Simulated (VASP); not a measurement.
# Mo (Im-3m) in VASP: single point with PBEsol

Aim: the single point of Mo with PBEsol.

All numbers are computed with VASP 6.6.1; they aren't measurements. Logs are shortened: lines on timing, memory, paths and dates and some standing lists are left out, and cuts for length are marked.

**1. The cell of the first run**

It takes space group Im-3m (No. 229, cubic). The conventional cell has a = 3.129 Å, b = 3.129 Å, c = 3.129 Å, α = 90.00°, β = 90.00°, γ = 90.00°. Within 3.6 Å of Mo (site symmetry m-3m) lie 14 Mo at 2.71 to 3.13 Å.

**2. Single point, PBEsol**

The input, INCAR:

```
SYSTEM = Mo
ALGO = Normal
EDIFF = 1E-6
ENCUT = 500
GGA = PS
GGA_COMPAT = .False.
ISIF = 2
ISMEAR = 0
LASPH = .True.
LCHARG = .True.
LELF = .True.
LREAL = .False.
LVHAR = .True.
LWAVE = .False.
NBANDS = 13
NELM = 120
PREC = Accurate
SIGMA = 0.1
```

The input, KPOINTS:

```
k-points
0
Gamma
  18 18 18
  0 0 0
```

The input, POSCAR:

```
Mo
1.0
   -1.5647222824      1.5647222824      1.5647222824
    1.5647222824     -1.5647222824      1.5647222824
    1.5647222824      1.5647222824     -1.5647222824
Mo
1
Direct
    0.0000000000      0.0000000000      0.0000000000
```

Potentials or basis: VASP PAW PBE potentials, release 64 (Mo_sv).

Command:

```
> cat potpaw_PBE.64/Mo_sv/POTCAR > POTCAR
> mpirun -np 1 vasp_std > vasp.out
```

OUTCAR:

```text
SYSTEM = Mo
   EDIFF = 1E-6
   ENCUT = 500
   GGA = PS
   ISIF = 2
   ISMEAR = 0
   LASPH = .True.
   LREAL = .False.
   NELM = 120
   PREC = Accurate

 ion  position               nearest neighbor table
   1  0.000  0.000  0.000-

  LATTYP: Found a body centered cubic cell.
 ALAT       =     3.1294445648

  Lattice vectors:

 A1 = (  -1.5647222824,   1.5647222824,   1.5647222824)
 A2 = (   1.5647222824,  -1.5647222824,   1.5647222824)
 A3 = (   1.5647222824,   1.5647222824,  -1.5647222824)

Analysis of symmetry for initial positions (statically):
=====================================================================
 Subroutine PRICEL returns:
 Original cell was already a primitive cell.

 Routine SETGRP: Setting up the symmetry group for a
 body centered cubic supercell.

 Subroutine GETGRP returns: Found 48 space group operations
 (whereof 48 operations were pure point group operations)
 out of a pool of 48 trial point group operations.

The static configuration has the point symmetry O_h .

Analysis of symmetry for dynamics (positions and initial velocities):
=====================================================================
 Subroutine PRICEL returns:
 Original cell was already a primitive cell.

 Routine SETGRP: Setting up the symmetry group for a
 body centered cubic supercell.

 Subroutine GETGRP returns: Found 48 space group operations
 (whereof 48 operations were pure point group operations)
 out of a pool of 48 trial point group operations.

The dynamic configuration has the point symmetry O_h .

 Subroutine INISYM returns: Found 48 space group operations
 (whereof 48 operations are pure point group operations),
 and found     1 'primitive' translations

----------------------------------------------------------------------------------------

                                     Primitive cell

  volume of cell :      15.3240

  direct lattice vectors                    reciprocal lattice vectors
    -1.564722282  1.564722282  1.564722282     0.000000000  0.319545523  0.319545523
     1.564722282 -1.564722282  1.564722282     0.319545523  0.000000000  0.319545523
     1.564722282  1.564722282 -1.564722282     0.319545523  0.319545523  0.000000000

  length of vectors
     2.710178493  2.710178493  2.710178493     0.451905612  0.451905612  0.451905612

  position of ions in fractional coordinates (direct lattice)
     0.000000000  0.000000000  0.000000000

  ion indices of the primitive-cell ions
   primitive index   ion index
                 1           1

----------------------------------------------------------------------------------------

 KPOINTS: k-points

Automatic generation of k-mesh.
 Grid dimensions read from file:
 generate k-points for:   18   18   18

 Generating k-lattice:

  Cartesian coordinates                     Fractional coordinates (reciprocal lattice)
     0.000000000  0.017752529  0.017752529     0.055555556  0.000000000  0.000000000
     0.017752529  0.000000000  0.017752529     0.000000000  0.055555556  0.000000000
     0.017752529  0.017752529  0.000000000     0.000000000  0.000000000  0.055555556

  Length of vectors
     0.025105867  0.025105867  0.025105867

  Shift w.r.t. Gamma in fractional coordinates (k-lattice)
     0.000000000  0.000000000  0.000000000

 Subroutine IBZKPT returns following result:
 ===========================================

 Found    195 irreducible k-points:

 Following reciprocal coordinates:
            Coordinates               Weight
  0.000000  0.000000  0.000000      1.000000
  0.055556  0.000000  0.000000     12.000000
  0.111111  0.000000  0.000000     12.000000
  0.166667  0.000000  0.000000     12.000000
  0.222222  0.000000  0.000000     12.000000
  0.277778  0.000000  0.000000     12.000000
[... 16 lines left out ...]
  0.333333  0.111111  0.000000     48.000000
  0.388889  0.111111  0.000000     48.000000
 [... further k-points ...]
   k-points           NKPTS =    195   k-points in BZ     NKDIM =    195   number of bands    NBANDS=     13
   number of dos      NEDOS =    301   number of ions     NIONS =      1
   total plane-waves  NPLWV =   8000
   dimension x,y,z NGX =    20 NGY =   20 NGZ =   20
   dimension x,y,z NGXF=    40 NGYF=   40 NGZF=   40
   ions per type =               1
   NGX,Y,Z   is equivalent  to a cutoff of  12.27, 12.27, 12.27 a.u.
   NGXF,Y,Z  is equivalent  to a cutoff of  24.54, 24.54, 24.54 a.u.
 SYSTEM =  Mo
   PREC   = accura    normal or accurate (medium, high low for compatibility)
   ISTART =      0    job   : 0-new  1-cont  2-samecut
   ICHARG =      2    charge: 1-file 2-atom 10-const
   ISPIN  =      1    spin polarized calculation?
   LNONCOLLINEAR =      F non collinear calculations
   LSORBIT =      F    spin-orbit coupling
   LASPH  =      T    aspherical Exc in radial PAW
   ENCUT  =  500.0 eV  36.75 Ry    6.06 a.u.   4.94  4.94  4.94*2*pi/ulx,y,z
   NELM   =    120;   NELMIN=  2; NELMDL= -5     # of ELM steps
   EDIFF  = 0.1E-05   stopping-criterion for ELM
   LREAL  =      F    real-space projection
   EDIFFG = 0.1E-04   stopping-criterion for IOM
   NSW    =      0    number of steps for IOM
   IBRION =     -1    ionic relax: 0-MD 1-quasi-New 2-CG
   NFREE  =      0    steps in history (QN), initial steepest desc. (CG)
   ISIF   =      2    stress and relaxation
   ISYM   =      2    0-nonsym 1-usesym 2-fastsym
   POTIM  = 0.5000    time-step for ionic-motion
   TEBEG  =    0.0;   TEEND  =   0.0 temperature during run
   PSTRESS=    0.0 pullay stress
   NELECT =      14.0000    total number of electrons
   NUPDOWN=      -1.0000    fix difference up-down
   EMIN   =  10.00;   EMAX   =-10.00  energy-range for DOS
   EFERMI =   0.00;   METHOD = LEGACY
   ISMEAR =     0;   SIGMA  =   0.10  broadening in eV -4-tet -1-fermi 0-gaus
   EFERMI_NEDOS =   21; number of points for ismear=-14 and -15
   IALGO  =     38    algorithm
   IMIX   =      4    mixing-type and parameters
     AMIX     =   0.40;   BMIX     =  1.00
     AMIX_MAG =   1.60;   BMIX_MAG =  1.00
  volume/ion in A,a.u.               =      15.32       103.41
  Fermi-wavevector in a.u.,A,eV,Ry     =   1.588523  3.001874 34.333025  2.523406
  Thomas-Fermi vector in A             =   2.687514
   LORBIT       =      0    0 simple, 1 ext, 2 COOP (PROOUT), +10 PAW based schemes
   GGA     = PS    functional components
   LHFCALC =     F    Hartree Fock is set to
   AEXX    =    0.0000 exact exchange contribution
   IVDW    =     0    specifies the selected vdW correction
   LEPSILON=     F    determine dielectric tensor
   LRPA    =     F    only Hartree local field effects (RPA)
 non-spin polarized calculation
 Gauss-broadening in eV      SIGMA  =   0.10
  energy-cutoff  :      500.00
  volume of cell :       15.32
 maximum number of plane-waves:       402
   NGX =  9   NGY =  9   NGZ =  9

 number of electron      13.9999998 magnetization

 Free energy of the ion-electron system (eV)
  ---------------------------------------------------
  ext. energy  EPLUGINS =         0.00000000
  ---------------------------------------------------
  free energy    TOTEN  =       -11.77797451 eV

  energy without entropy =      -11.77566004  energy(sigma->0) =      -11.77681727

 E-fermi :  12.8065     XC(G=0): -13.6413

 val. band max:       12.8051700894   @ k =  -0.3889   0.4444   0.2778
 cond. band min:      12.8108148217   @ k =   0.3889   0.1111   0.0000
 fundamental gap:      0.0056447323
 Fermi energy:        12.8065460500

 k-point     1 :       0.0000    0.0000    0.0000
  band No.  band energies     occupation
      1     -48.4096      2.00000
      2     -21.6491      2.00000
      3     -21.6491      2.00000
      4     -21.6491      2.00000
      5       5.4369      2.00000
      6      11.3817      2.00000
      7      11.3817      2.00000
      8      11.3817      2.00000
      9      14.4709      0.00000
     10      14.4709      0.00000
     11      27.6242      0.00000
     12      27.6242      0.00000
     13      27.6242      0.00000

 k-point     2 :       0.0556    0.0000    0.0000
  band No.  band energies     occupation
      1     -48.4011      2.00000
      2     -21.6978      2.00000
      3     -21.6640      2.00000
      4     -21.6495      2.00000
      5       5.5777      2.00000
      6      11.3012      2.00000
      7      11.3687      2.00000
      8      11.5140      2.00000
      9      14.3496      0.00000
     10      14.4726      0.00000
     11      27.7327      0.00000
     12      27.8616      0.00000
     13      27.9138      0.00000

 k-point     3 :       0.1111    0.0000    0.0000
  band No.  band energies     occupation
      1     -48.3765      2.00000
      2     -21.8367      2.00000
      3     -21.7068      2.00000
      4     -21.6506      2.00000
      5       5.9788      2.00000
      6      11.0777      2.00000
      7      11.3113      2.00000
      8      11.9055      2.00000
      9      14.0838      0.00000
     10      14.4834      0.00000
     11      27.9952      0.00000
     12      28.5535      0.00000
     13      28.6387      0.00000

 k-point     4 :       0.1667    0.0000    0.0000
  band No.  band energies     occupation
      1     -48.3387      2.00000
      2     -22.0458      2.00000
      3     -21.7718      2.00000
      4     -21.6524      2.00000
      5       6.5673      2.00000
      6      10.7567      2.00000
      7      11.1919      2.00000
      8      12.5397      1.99984
      9      13.8798      0.00000
     10      14.5166      0.00000
     11      28.1918      0.00000
     12      29.3762      0.00000
     13      29.6470      0.00000

 k-point     5 :       0.2222    0.0000    0.0000
  band No.  band energies     occupation
      1     -48.2919      2.00000
      2     -22.2963      2.00000
      3     -21.8506      2.00000
      4     -21.6546      2.00000
      5       7.1873      2.00000
      6      10.3926      2.00000
      7      11.1166      2.00000
      8      13.3870      0.00000
      9      13.8689      0.00000
     10      14.5863      0.00000
     11      27.9770      0.00000
     12      29.4948      0.00000
     13      31.0730      0.00000
[... 257 lines left out ...]
 k-point    22 :       0.2778    0.1111    0.0000
  band No.  band energies     occupation
      1     -48.1814      2.00000
      2     -22.7922      2.00000
      3     -22.0426      2.00000
      4     -21.7219      2.00000
      5       8.0286      2.00000
      6       9.7862      2.00000
      7      11.3924      2.00000
      8      13.9797      0.00000
      9      15.1220      0.00000
     10      16.2977      0.00000
     11      26.5753      0.00000
     12      27.6165      0.00000
     13      32.2375      0.00000

 k-point    23 :       0.3333    0.1111    0.0000
  band No.  band energies     occupation
      1     -48.1446      2.00000
      2     -22.9538      2.00000
      3     -22.1187      2.00000
      4     -21.7255      2.00000
      5       7.8865      2.00000
      6       9.5741      2.00000
      7      12.1654      2.00000
      8      14.2628      0.00000
      9      15.2997      0.00000
     10      17.4496      0.00000
     11      25.6288      0.00000
     12      26.4129      0.00000
     13      30.9508      0.00000

 k-point    24 :       0.3889    0.1111    0.0000
  band No.  band energies     occupation
      1     -48.1205      2.00000
      2     -23.0579      2.00000
      3     -22.1684      2.00000
      4     -21.7277      2.00000
      5       7.7407      2.00000
      6       9.4439      2.00000
      7      12.8108      0.95186
      8      14.3871      0.00000
      9      15.5650      0.00000
     10      18.3524      0.00000
     11      24.7500      0.00000
     12      25.6532      0.00000
     13      30.0105      0.00000

 [... further k-points ...]

------------------------ aborting loop because EDIFF is reached ----------------------------------------

  FORCE on cell =-STRESS in cart. coord.  units (eV):
  Direction    XX          YY          ZZ          XY          YZ          ZX
  --------------------------------------------------------------------------------------
  -------------------------------------------------------------------------------------
  Total        0.0521197      0.0521197      0.0521197      0.0000000     -0.0000000      0.0000000
  in kB        5.4493018      5.4493018      5.4493018      0.0000000     -0.0000000      0.0000000
  external PRESSURE =       5.4493018 kB  Pullay stress =       0.0000000 kB

 VOLUME and BASIS-vectors are now :
 -----------------------------------------------------------------------------
  energy-cutoff  :      500.00
  volume of cell :       15.32
      direct lattice vectors                 reciprocal lattice vectors
    -1.564722282  1.564722282  1.564722282     0.000000000  0.319545523  0.319545523
     1.564722282 -1.564722282  1.564722282     0.319545523  0.000000000  0.319545523
     1.564722282  1.564722282 -1.564722282     0.319545523  0.319545523  0.000000000

 POSITION                                       TOTAL-FORCE (eV/Angst)
 -----------------------------------------------------------------------------------
      0.00000      0.00000      0.00000        -0.000000      0.000000      0.000000
 -----------------------------------------------------------------------------------
    total drift:                                0.000000      0.000000      0.000000

  FREE ENERGIE OF THE ION-ELECTRON SYSTEM (eV)
  ---------------------------------------------------
  free  energy   TOTEN  =       -11.7779745080 eV

  energy  without entropy=      -11.7756600401  energy(sigma->0) =      -11.77681727
```

Wall time 31 s (1 thread of Intel Xeon 8481C, shared host); peak memory 0.15 GiB.

Results:

```yaml
Free_energy: -11.7780 eV
Pressure: 0.5 GPa
Band_gap_on_the_k_mesh: zero (bands 7 and 8 overlap by 5.53 eV)
```

Levels at points of the mesh, in eV from the Fermi level:
```csv
k point,band 5,band 6,band 7,band 8,band 9,band 10
"(0.00, 0.00, 0.00)",-7.37,-1.42,-1.42,-1.42,1.66,1.66
"(0.50, 0.00, 0.00)",-5.49,-3.53,1.66,1.71,2.36,4.90
"(0.50, 0.50, 0.50)",-5.64,-5.64,4.11,4.11,4.11,9.16
```

Caveat: the PAW data sets were made with another functional, which shifts forces and pressure a little.
